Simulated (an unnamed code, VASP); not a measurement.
Two plane-wave programs on LaSc

INCAR

```
ALGO     = Normal         # electronic algorithm
EDIFF    = 1E-7           # SCF threshold, eV
EDIFFG   = -0.01          # ionic threshold
ENCUT    = 600            # plane-wave cutoff, eV
GGA      = CA             # functional
IBRION   = 2              # ionic algorithm
ISIF     = 3              # what is computed and relaxed
ISMEAR   = -1             # smearing method
LASPH    = True           # aspherical terms in the spheres
LCHARG   = False          # write CHGCAR
LREAL    = False          # projectors in reciprocal space
LWAVE    = False          # write WAVECAR
NELM     = 60             # most SCF steps
NSW      = 60             # ionic steps
PREC     = Accurate       # precision mode
SIGMA    = 0.1            # smearing width, eV
```

The input KPOINTS:

```
k-points
0
Gamma
  6 6 2
```

The input POSCAR:

```
LaSc
1.0
    3.4862920000      0.0000000000      0.0000000000
   -1.7431460000      3.0192200000      0.0000000000
    0.0000000000      0.0000000000      8.6172430000
Sc La
2 2
Direct
    0.3333000000      0.6667000000      0.2500000000
    0.6666000000      0.3333000000      0.7500000000
    0.0000000000      0.0000000000      0.0000000000
    0.0000000000      0.0000000000      0.5000000000
```

Input for the unnamed code:

```yaml
crystal:
  lattice:
    - [3.486292, 0.0, 0.0]
    - [-1.743146, 3.01922, 0.0]
    - [0.0, 0.0, 8.617243]
  atoms:
    - { symbol: Sc, position: [0.3333, 0.6667, 0.25] }
    - { symbol: Sc, position: [0.6666, 0.3333, 0.75] }
    - { symbol: La, position: [0.0, 0.0, 0.0] }
    - { symbol: La, position: [0.0, 0.0, 0.5] }
  symmetry: { tolerance: 0.0003 }
kpoints:
  mp_grid: { grid: [6, 6, 2], shift: [0, 0, 0] }
magnetization:
  spin_polarized: false
scf:
  occupations: { method: fermi_dirac }
hamiltonian:
  pseudopotentials: { kind: paw }
  xc: lda
basis:
  ecutwfc: 420
  ecutrho_ratio: 8
output:
  forces: true
  stress: true
  eigenvalues: true
  write_density: true
  write_potential: true
  elf: true
  volumetric_format: npy
relax:
  max_steps: 40
  cell: {}
accuracy: high
```

Alike in both runs: task relaxation of cell and atoms; functional LDA; k mesh 6 × 6 × 2; no spin polarisation.

|  | VASP | unnamed code |
| --- | --- | --- |
| version | VASP 6.6.1 | unnamed code |
| potentials or method | VASP PAW LDA potentials, release 64 (Sc_sv, La) | PAW plane waves |
| plane-wave cutoff (eV) | 600 | 420 |
| occupations | fermi-dirac, width 0.1 eV | fermi-dirac |
| valence electrons in the cell | 44 | 44 |

VASP gave:

- gap on the k mesh at the Fermi level, each at its own relaxed structure (eV): none
- relaxed volume (Å³/atom): 26.66
- relaxed length of the cell vector where the two differ most in proportion (Å): 10.632

Q: Estimate the unnamed code's values.

A: gap on the k mesh at the Fermi level, each at its own relaxed structure (eV): none; relaxed volume (Å³/atom): 26.66; relaxed length of the cell vector where the two differ most in proportion (Å): 10.620.

LDA's correlation is that of Perdew and Zunger in VASP and of Perdew and Wang (1992) in the unnamed code. A gap of «none» marks a metal or a gap that the smearing closes. The unnamed code's warnings: structure snapped to symmetry.

The k mesh is coarse, so the values compare programs but aren't converged. Spin-orbit coupling is off throughout. Noted on VASP's run: the volume moved by over 15 %.

Cost of the runs:

- unnamed code: 17 s of wall time on 1 thread of an AMD EPYC 9R45 (Zen 5), started by `dft run input.yaml --threads 1 --pin off --max-ram 2560MiB --backend cpu --events-out ev --progress --plain --runs-dir out`.

Each run was timed once on a shared host, so it is rough. The unnamed code's time covers its whole relaxation, of 11 steps. The unnamed code was a development build. These times show the scale of the cost.
